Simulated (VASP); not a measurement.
# Er2O (P4_2/mmc) in VASP: further runs

Er2O is run at these levels: PBE; tasks: relaxation of cell and atoms, single point.

All numbers are computed with VASP 6.6.1; they aren't measurements. Logs are shortened: lines on timing, memory, paths and dates and some standing lists are left out, and cuts for length are marked.

### Step 1. The cell of the first run

It takes space group P4_2/mmc (No. 131, tetragonal). The conventional cell has a = 3.317 Å, b = 3.317 Å, c = 12.424 Å, α = 90.00°, β = 90.00°, γ = 90.00°. Within 2.9 Å of Er (site symmetry 2mm) lie 2 O at 2.18 Å. O (site symmetry -4m2) has 4 Er at 2.18 Å within 2.9 Å.

The cell was generated, and may not be a known phase.

### Step 2. Relaxation of cell and atoms, PBE

The input, INCAR:

```
SYSTEM = Er2O
PREC     = Accurate       ! precision mode
ENCUT    = 600            ! plane-wave cutoff, eV
EDIFF    = 1E-7           ! SCF threshold, eV
ISMEAR   = 0              ! smearing method
SIGMA    = 0.1            ! smearing width, eV
LREAL    = .FALSE.        ! projectors in reciprocal space
LASPH    = .TRUE.         ! aspherical terms in the spheres
NELM     = 200            ! most SCF steps
ALGO     = Normal         ! electronic algorithm
ISIF     = 3              ! what is computed and relaxed
LWAVE    = .FALSE.        ! write WAVECAR
LCHARG   = .FALSE.        ! write CHGCAR
GGA      = PE             ! functional
IBRION   = 2              ! ionic algorithm
NSW      = 90             ! ionic steps
EDIFFG   = -0.04          ! ionic threshold
GGA_COMPAT= .FALSE.      
NELMIN   = 4            
LMAXMIX  = 6              ! l up to which the mixer works
```

The input, KPOINTS:

```
Automatic mesh
0
G
  6 6 2
  0 0 0
```

The input, POSCAR:

```
Er2O
1.0
    3.3167559500      0.0000000000      0.0000000000
    0.0000000000      3.3167559500      0.0000000000
    0.0000000000      0.0000000000     12.4242301300
Er O
4 2
Direct
    0.0000000000      0.5000000000      0.8641184600
    0.5000000000      0.0000000000      0.3641184600
    0.5000000000      0.0000000000      0.6358815400
    0.0000000000      0.5000000000      0.1358815400
    0.0000000000      0.0000000000      0.7500000000
    0.0000000000      0.0000000000      0.2500000000
```

Potentials or basis: VASP PAW PBE potentials, release 64 (Er_3, O), 4f in core.

Command:

```console
> cat potpaw_PBE.64/Er_3/POTCAR potpaw_PBE.64/O/POTCAR > POTCAR
> mpirun -np 1 vasp_std > vasp.out
```

OUTCAR:

```text
SYSTEM = Er2O
   PREC = Accurate
   ENCUT = 600
   EDIFF = 1E-7
   ISMEAR = 0
   LREAL = .FALSE.
   LASPH = .TRUE.
   NELM = 200
   ISIF = 3
   GGA = PE
   IBRION = 2
   NSW = 90
   EDIFFG = -0.04
   NELMIN = 4

 ion  position               nearest neighbor table
   1  0.000  0.500  0.864-   5 2.18   5 2.18   4 3.38   3 3.68   3 3.68   3 3.68   3 3.68
   2  0.500  0.000  0.364-   6 2.18   6 2.18   3 3.38   4 3.68   4 3.68   4 3.68   4 3.68
   3  0.500  0.000  0.636-   5 2.18   5 2.18   2 3.38   1 3.68   1 3.68   1 3.68   1 3.68
   4  0.000  0.500  0.136-   6 2.18   6 2.18   1 3.38   2 3.68   2 3.68   2 3.68   2 3.68
   5  0.000  0.000  0.750-   1 2.18   3 2.18   1 2.18   3 2.18
   6  0.000  0.000  0.250-   2 2.18   4 2.18   4 2.18   2 2.18

  LATTYP: Found a simple tetragonal cell.
 ALAT       =     3.3167559500
 C/A-ratio  =     3.7458981961

  Lattice vectors:

 A1 = (   3.3167559500,   0.0000000000,   0.0000000000)
 A2 = (   0.0000000000,   3.3167559500,   0.0000000000)
 A3 = (   0.0000000000,   0.0000000000,  12.4242301300)

Analysis of symmetry for initial positions (statically):
=====================================================================
 Subroutine PRICEL returns:
 Original cell was already a primitive cell.

 Routine SETGRP: Setting up the symmetry group for a
 simple tetragonal supercell.

 Subroutine GETGRP returns: Found 16 space group operations
 (whereof  8 operations were pure point group operations)
 out of a pool of 16 trial point group operations.

The static configuration has the point symmetry D_2h.
 The point group associated with its full space group is D_4h.

Analysis of symmetry for dynamics (positions and initial velocities):
=====================================================================
 Subroutine PRICEL returns:
 Original cell was already a primitive cell.

 Routine SETGRP: Setting up the symmetry group for a
 simple tetragonal supercell.

 Subroutine GETGRP returns: Found 16 space group operations
 (whereof  8 operations were pure point group operations)
 out of a pool of 16 trial point group operations.

The dynamic configuration has the point symmetry D_2h.
 The point group associated with its full space group is D_4h.

 Subroutine INISYM returns: Found 16 space group operations
 (whereof  8 operations are pure point group operations),
 and found     1 'primitive' translations

----------------------------------------------------------------------------------------

                                     Primitive cell

  volume of cell :     136.6773

  direct lattice vectors                    reciprocal lattice vectors
     3.316755950  0.000000000  0.000000000     0.301499421  0.000000000  0.000000000
     0.000000000  3.316755950  0.000000000     0.000000000  0.301499421  0.000000000
     0.000000000  0.000000000 12.424230130     0.000000000  0.000000000  0.080487885

  length of vectors
     3.316755950  3.316755950 12.424230130     0.301499421  0.301499421  0.080487885

  position of ions in fractional coordinates (direct lattice)
     0.000000000  0.500000000  0.864118460
     0.500000000  0.000000000  0.364118460
     0.500000000  0.000000000  0.635881540
     0.000000000  0.500000000  0.135881540
     0.000000000  0.000000000  0.750000000
     0.000000000  0.000000000  0.250000000

  ion indices of the primitive-cell ions
   primitive index   ion index
                 1           1
                 2           2
                 3           3
                 4           4
                 5           5
                 6           6

----------------------------------------------------------------------------------------

 KPOINTS: Automatic mesh

Automatic generation of k-mesh.
 Grid dimensions read from file:
 generate k-points for:    6    6    2

 Generating k-lattice:

  Cartesian coordinates                     Fractional coordinates (reciprocal lattice)
     0.050249904  0.000000000  0.000000000     0.166666667  0.000000000  0.000000000
     0.000000000  0.050249904  0.000000000     0.000000000  0.166666667  0.000000000
     0.000000000  0.000000000  0.040243942     0.000000000  0.000000000  0.500000000

  Length of vectors
     0.050249904  0.050249904  0.040243942

  Shift w.r.t. Gamma in fractional coordinates (k-lattice)
     0.000000000  0.000000000  0.000000000

 Subroutine IBZKPT returns following result:
 ===========================================

 Found     20 irreducible k-points:

 Following reciprocal coordinates:
            Coordinates               Weight
  0.000000  0.000000  0.000000      1.000000
  0.166667  0.000000  0.000000      4.000000
  0.333333  0.000000  0.000000      4.000000
  0.500000  0.000000  0.000000      2.000000
  0.166667  0.166667  0.000000      4.000000
  0.333333  0.166667  0.000000      8.000000
[... 12 lines left out ...]
  0.500000  0.333333  0.500000      4.000000
  0.500000  0.500000  0.500000      1.000000
   k-points           NKPTS =     20   k-points in BZ     NKDIM =     20   number of bands    NBANDS=     28
   number of dos      NEDOS =    301   number of ions     NIONS =      6
   total plane-waves  NPLWV =  78400
   dimension x,y,z NGX =    28 NGY =   28 NGZ =  100
   dimension x,y,z NGXF=    56 NGYF=   56 NGZF=  200
   ions per type =               4   2
   NGX,Y,Z   is equivalent  to a cutoff of  14.03, 14.03, 13.38 a.u.
   NGXF,Y,Z  is equivalent  to a cutoff of  28.07, 28.07, 26.76 a.u.
 SYSTEM =  Er2O
   PREC   = accura    normal or accurate (medium, high low for compatibility)
   ISTART =      0    job   : 0-new  1-cont  2-samecut
   ICHARG =      2    charge: 1-file 2-atom 10-const
   ISPIN  =      1    spin polarized calculation?
   LNONCOLLINEAR =      F non collinear calculations
   LSORBIT =      F    spin-orbit coupling
   LASPH  =      T    aspherical Exc in radial PAW
   ENCUT  =  600.0 eV  44.10 Ry    6.64 a.u.   6.62  6.62 24.81*2*pi/ulx,y,z
   NELM   =    200;   NELMIN=  4; NELMDL= -5     # of ELM steps
   EDIFF  = 0.1E-06   stopping-criterion for ELM
   LREAL  =      F    real-space projection
   EDIFFG = -.4E-01   stopping-criterion for IOM
   NSW    =     90    number of steps for IOM
   IBRION =      2    ionic relax: 0-MD 1-quasi-New 2-CG
   NFREE  =      1    steps in history (QN), initial steepest desc. (CG)
   ISIF   =      3    stress and relaxation
   ISYM   =      2    0-nonsym 1-usesym 2-fastsym
   POTIM  = 0.5000    time-step for ionic-motion
   TEBEG  =    0.0;   TEEND  =   0.0 temperature during run
   PSTRESS=    0.0 pullay stress
   NELECT =      48.0000    total number of electrons
   NUPDOWN=      -1.0000    fix difference up-down
   EMIN   =  10.00;   EMAX   =-10.00  energy-range for DOS
   EFERMI =   0.00;   METHOD = LEGACY
   ISMEAR =     0;   SIGMA  =   0.10  broadening in eV -4-tet -1-fermi 0-gaus
   EFERMI_NEDOS =   21; number of points for ismear=-14 and -15
   IALGO  =     38    algorithm
   IMIX   =      4    mixing-type and parameters
     AMIX     =   0.40;   BMIX     =  1.00
     AMIX_MAG =   1.60;   BMIX_MAG =  1.00
  volume/ion in A,a.u.               =      22.78       153.72
  Fermi-wavevector in a.u.,A,eV,Ry     =   1.155021  2.182672 18.151160  1.334073
  Thomas-Fermi vector in A             =   2.291653
   LORBIT       =      0    0 simple, 1 ext, 2 COOP (PROOUT), +10 PAW based schemes
   GGA     = PE    functional components
   LHFCALC =     F    Hartree Fock is set to
   AEXX    =    0.0000 exact exchange contribution
   IVDW    =     0    specifies the selected vdW correction
   LEPSILON=     F    determine dielectric tensor
   LRPA    =     F    only Hartree local field effects (RPA)
 conjugate gradient relaxation of ions
 non-spin polarized calculation
 Gauss-broadening in eV      SIGMA  =   0.10
  energy-cutoff  :      600.00
  volume of cell :      136.68
 maximum number of plane-waves:      4596
 NGX is ok and might be reduce to    28
   NGX = 13   NGY = 13   NGZ = 49

--------------------------------------- Ionic step        1  -------------------------------------------

 number of electron      48.0000003 magnetization

 Free energy of the ion-electron system (eV)
  ---------------------------------------------------
  ext. energy  EPLUGINS =         0.00000000
  ---------------------------------------------------
  free energy    TOTEN  =       -37.49324590 eV

  energy without entropy =      -37.47830684  energy(sigma->0) =      -37.48577637

------------------------ aborting loop because EDIFF is reached ----------------------------------------

  FORCE on cell =-STRESS in cart. coord.  units (eV):
  Direction    XX          YY          ZZ          XY          YZ          ZX
  --------------------------------------------------------------------------------------
  -------------------------------------------------------------------------------------
  Total        6.3249519      6.3249519     -1.3973086      0.0000000      0.0000000      0.0000000
  in kB       74.1431942     74.1431942    -16.3797174      0.0000000      0.0000000      0.0000000
  external PRESSURE =      43.9688903 kB  Pullay stress =       0.0000000 kB
[... 101 lines left out ...]
  FREE ENERGIE OF THE ION-ELECTRON SYSTEM (eV)
  ---------------------------------------------------
  free  energy   TOTEN  =       -37.9638477067 eV

  energy  without entropy=      -37.9332169131  energy(sigma->0) =      -37.94853231

[... ionic steps 4 to 7 ...]

--------------------------------------- Ionic step        8  -------------------------------------------

 number of electron      47.9999998 magnetization

------------------------ aborting loop because EDIFF is reached ----------------------------------------

  FORCE on cell =-STRESS in cart. coord.  units (eV):
  Direction    XX          YY          ZZ          XY          YZ          ZX
  --------------------------------------------------------------------------------------
  -------------------------------------------------------------------------------------
  Total        0.3787804      0.3787804      0.5904945     -0.0000000      0.0000000      0.0000000
  in kB        3.8468345      3.8468345      5.9969689     -0.0000000      0.0000000      0.0000000
  external PRESSURE =       4.5635460 kB  Pullay stress =       0.0000000 kB
[... 65 lines left out ...]
  energy  without entropy=      -38.2992831348  energy(sigma->0) =      -38.30991070

--------------------------------------- Ionic step       10  -------------------------------------------

 number of electron      47.9999996 magnetization

 Free energy of the ion-electron system (eV)
  ---------------------------------------------------
  ext. energy  EPLUGINS =         0.00000000
  ---------------------------------------------------
  free energy    TOTEN  =       -38.32167614 eV

  energy without entropy =      -38.30060608  energy(sigma->0) =      -38.31114111

 E-fermi :   2.5871     XC(G=0):  -9.1881

 val. band max:        2.5720105679   @ k =   0.0000   0.0000   0.5000
 cond. band min:       2.5897688325   @ k =   0.5000   0.1667   0.0000
 fundamental gap:      0.0177582646
 Fermi energy:         2.5870876573

 k-point     1 :       0.0000    0.0000    0.0000
  band No.  band energies     occupation
      1     -23.1171      2.00000
      2     -22.9846      2.00000
      3     -22.5774      2.00000
      4     -22.5774      2.00000
      5     -22.5642      2.00000
      6     -22.5642      2.00000
[... 642 lines left out ...]
  FREE ENERGIE OF THE ION-ELECTRON SYSTEM (eV)
  ---------------------------------------------------
  free  energy   TOTEN  =       -38.3216761401 eV

  energy  without entropy=      -38.3006060803  energy(sigma->0) =      -38.31114111

 reached required accuracy - stopping structural energy minimisation
```

It took 8.2 min on 1 thread of AMD EPYC 9R45 (Zen 5), shared host; peak memory 0.3 GiB.

What came out:

```
Free energy                           : -38.3217 eV
Relaxed volume                        : 26.47 Å³/atom
Relaxed cell                          : a = 3.672 Å, b = 3.672 Å, c = 11.779 Å, α = 90.00°, β = 90.00°, γ = 90.00°
Space group after relaxing (to 0.1 Å) : P4_2/mmc (No. 131)
Energy gained by relaxing             : 138.1 meV/atom
Ionic steps                           : 10
Pressure after relaxing               : 0.0 GPa
Largest force after relaxing          : 0.008 eV/Å
Band gap on the k mesh                : zero (bands 24 and 25 overlap by 0.71 eV)
```

Forces in eV/Å, atoms in the order of the input:
```
Er   0.000  0.000 -0.008
Er   0.000  0.000 -0.008
Er   0.000  0.000  0.008
Er   0.000  0.000  0.008
O    0.000  0.000  0.000
O    0.000  0.000  0.000
```

Stress tensor (GPa, compression positive):
```
-0.05  0.00  0.00
 0.00 -0.05  0.00
 0.00  0.00  0.05
```

Step by step:
| step | energy change (eV) | largest force (eV/Å) | pressure (GPa) | volume (Å³) |
| --- | --- | --- | --- | --- |
| 1 | 0.0000 | 0.5434 | 4.40 | 136.68 |
| 2 | -0.4257 | 0.9875 | -1.07 | 149.24 |
| 3 | -0.4706 | 1.2534 | -3.04 | 156.15 |
| 4 | -0.7675 | 0.6234 | -0.88 | 156.16 |
| 5 | -0.7971 | 0.3391 | 0.07 | 156.07 |
| 6 | -0.7978 | 0.2743 | 0.28 | 156.05 |
| 7 | -0.8201 | 0.0913 | 0.36 | 156.95 |
| 8 | -0.8267 | 0.0613 | 0.46 | 157.76 |
| 9 | -0.8273 | 0.0635 | -0.39 | 159.66 |
| 10 | -0.8284 | 0.0084 | -0.02 | 158.80 |

Final structure:
```cif
data_structure
_symmetry_space_group_name_H-M 'P 1'
_symmetry_Int_Tables_number 1
_cell_length_a 3.6718
_cell_length_b 3.6718
_cell_length_c 11.7787
_cell_angle_alpha 90.000
_cell_angle_beta 90.000
_cell_angle_gamma 90.000
_cell_volume 158.80
loop_
_atom_site_label
_atom_site_type_symbol
_atom_site_fract_x
_atom_site_fract_y
_atom_site_fract_z
_atom_site_occupancy
Er1 Er 0.00000 0.50000 0.85083 1
Er2 Er 0.50000 0.00000 0.35083 1
Er3 Er 0.50000 0.00000 0.64917 1
Er4 Er 0.00000 0.50000 0.14917 1
O1 O 0.00000 0.00000 0.75000 1
O2 O 0.00000 0.00000 0.25000 1
```

Caveat: the volume moved by over 15 % at a fixed basis, so the end points are rough; spin-orbit coupling is left out, which moves the levels of the heavy elements; the 4f electrons are frozen in the core, so they carry no moment and show no levels; the run has no spin polarisation. With open d or f shells a metallic result of PBE can be an artefact of self-interaction; +U or a hybrid may open a gap.

### Step 3. Single point, PBE

This run uses another cell than the first one, of 26.19 Å³/atom.

The input, INCAR:

```
PREC     = Accurate       # precision mode
ENCUT    = 600            # plane-wave cutoff, eV
EDIFF    = 1E-6           # SCF threshold, eV
ISMEAR   = 0              # smearing method
SIGMA    = 0.1            # smearing width, eV
LREAL    = False          # projectors in reciprocal space
LASPH    = True           # aspherical terms in the spheres
NELM     = 200            # most SCF steps
ALGO     = Normal         # electronic algorithm
ISIF     = 2              # what is computed and relaxed
LWAVE    = False          # write WAVECAR
LCHARG   = False          # write CHGCAR
GGA      = PE             # functional
NBANDS   = 33             # bands
GGA_COMPAT= False        
LMAXMIX  = 6              # l up to which the mixer works
```

The input, KPOINTS:

```
Automatic mesh
0
Gamma
  10 10 4
```

The input, POSCAR:

```
Er2O
1.0
    3.6576225299      0.0000000000      0.0000000000
    0.0000000000      3.6576225299      0.0000000000
    0.0000000000      0.0000000000     11.7477958504
Er O
4 2
Direct
    0.0000000000      0.5000000000      0.8500924473
    0.5000000000      0.0000000000      0.3500924473
    0.5000000000      0.0000000000      0.6499075527
    0.0000000000      0.5000000000      0.1499075527
    0.0000000000      0.0000000000      0.7500000000
    0.0000000000      0.0000000000      0.2500000000
```

Potentials or basis: VASP PAW PBE potentials, release 64 (Er_3, O), 4f in core.

Command:

```console
> cat potpaw_PBE.64/Er_3/POTCAR potpaw_PBE.64/O/POTCAR > POTCAR
> mpirun -np 1 vasp_std > vasp.out
```

Wall time 4.2 min (1 thread of AMD EPYC 9R45 (Zen 5), shared host); peak memory 0.45 GiB.

It converged, with:

```
Free energy            : -38.3286 eV
Pressure               : 1.0 GPa
Largest force          : 0.186 eV/Å
Band gap on the k mesh : zero (bands 24 and 25 overlap by 0.76 eV)
```

Forces on the atoms (eV/Å):
```
Er   0.000  0.000  0.186
Er   0.000  0.000  0.186
Er   0.000  0.000 -0.186
Er   0.000  0.000 -0.186
O    0.000  0.000  0.000
O    0.000  0.000  0.000
```

Stress tensor (GPa, compression positive):
```
1.07 0.00 0.00
0.00 1.07 0.00
0.00 0.00 0.94
```

Levels at points of the mesh, in eV from the Fermi level:
| k point | band 20 | band 21 | band 22 | band 23 | band 24 | band 25 | band 26 | band 27 | band 28 | band 29 |
| --- | --- | --- | --- | --- | --- | --- | --- | --- | --- | --- |
| (0.00, 0.00, 0.00) | -5.78 | -3.81 | -2.52 | -2.27 | -0.40 | -0.16 | -0.11 | 1.85 | 2.14 | 3.10 |
| (0.50, 0.00, 0.00) | -5.91 | -1.52 | -0.88 | -0.83 | -0.67 | -0.35 | 1.04 | 1.69 | 1.98 | 2.11 |
| (0.50, 0.50, 0.00) | -4.93 | -0.64 | -0.13 | 0.22 | 0.22 | 0.69 | 0.71 | 0.92 | 0.93 | 0.93 |
| (0.00, 0.00, 0.50) | -5.79 | -3.43 | -3.43 | -1.13 | -1.13 | -0.06 | -0.06 | 1.89 | 1.89 | 3.11 |
| (0.50, 0.00, 0.50) | -5.91 | -1.48 | -1.04 | -0.79 | -0.49 | -0.44 | 0.88 | 1.79 | 1.85 | 2.18 |
| (0.50, 0.50, 0.50) | -4.93 | -0.44 | -0.44 | 0.26 | 0.26 | 0.70 | 0.70 | 0.73 | 0.73 | 1.48 |

Caveat: spin-orbit coupling is left out, which moves the levels of the heavy elements; the 4f electrons are frozen in the core, so they carry no moment and show no levels; the run has no spin polarisation. Spin polarisation is off, so any magnetic state and its effect on volume and gap are missing.
